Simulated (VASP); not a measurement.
Here is a VASP 6.6.1 calculation.

The input INCAR:

```
ALGO = Fast
EDIFF = 1E-6
EDIFFG = -0.04
ENCUT = 600
GGA = PS
IBRION = 2
ISIF = 3
ISMEAR = 0
LASPH = True
LCHARG = False
LREAL = False
LWAVE = False
NELM = 80
NSW = 90
PREC = Accurate
SIGMA = 0.1
```

File KPOINTS:

```
k-points
0
Gamma
  4 4 4
```

POSCAR

```
Mo
1.0
    5.0508023447      0.0000000000      0.0000000000
    0.0000000000      5.0508023447      0.0000000000
    0.0000000000      0.0000000000      5.0508023447
Mo
8
Direct
    0.5000000000      0.5000000000      0.5000000000
    0.0000000000      0.0000000000      0.0000000000
    0.2500000000      0.0000000000      0.5000000000
    0.5000000000      0.2500000000      0.0000000000
    0.5000000000      0.7500000000      0.0000000000
    0.7500000000      0.0000000000      0.5000000000
    0.0000000000      0.5000000000      0.7500000000
    0.0000000000      0.5000000000      0.2500000000
```

Potentials or basis: VASP PAW PBE potentials, release 64 (Mo_sv).

The run is started by

```sh
$ cat potpaw_PBE.64/Mo_sv/POTCAR > POTCAR
$ mpirun -np 1 vasp_std > vasp.out
```

**Question.** Estimate the band gap on the k mesh.

**Answer.** Zero (bands 56 and 57 overlap by 0.81 eV).

**Question.** Predict the space group after relaxing (to 0.1 Å).

**Answer.** Pm-3n (No. 223).

**Question.** Predict the relaxed volume.

**Answer.** 15.62 Å³/atom.

**Question.** Predict the relaxed cell.

**Answer.** a = 4.999 Å, b = 4.999 Å, c = 4.999 Å, α = 90.00°, β = 90.00°, γ = 90.00°.

Final structure:
```cif
data_structure
_symmetry_space_group_name_H-M 'P 1'
_symmetry_Int_Tables_number 1
_cell_length_a 4.9995
_cell_length_b 4.9995
_cell_length_c 4.9995
_cell_angle_alpha 90.000
_cell_angle_beta 90.000
_cell_angle_gamma 90.000
_cell_volume 124.96
loop_
_atom_site_label
_atom_site_type_symbol
_atom_site_fract_x
_atom_site_fract_y
_atom_site_fract_z
_atom_site_occupancy
Mo1 Mo 0.50000 0.50000 0.50000 1
Mo2 Mo 0.00000 0.00000 0.00000 1
Mo3 Mo 0.25000 0.00000 0.50000 1
Mo4 Mo 0.50000 0.25000 0.00000 1
Mo5 Mo 0.50000 0.75000 0.00000 1
Mo6 Mo 0.75000 0.00000 0.50000 1
Mo7 Mo 0.00000 0.50000 0.75000 1
Mo8 Mo 0.00000 0.50000 0.25000 1
```

Caveat: the PAW data sets were made with another functional, which shifts forces and pressure a little.

Time and hardware: the PBEsol cell relaxation behind this (8 atoms in its input) took 4.1 min (wall time) on one MPI rank of Intel Xeon Platinum 8488C (Sapphire Rapids). The host was shared, so the time is rough.
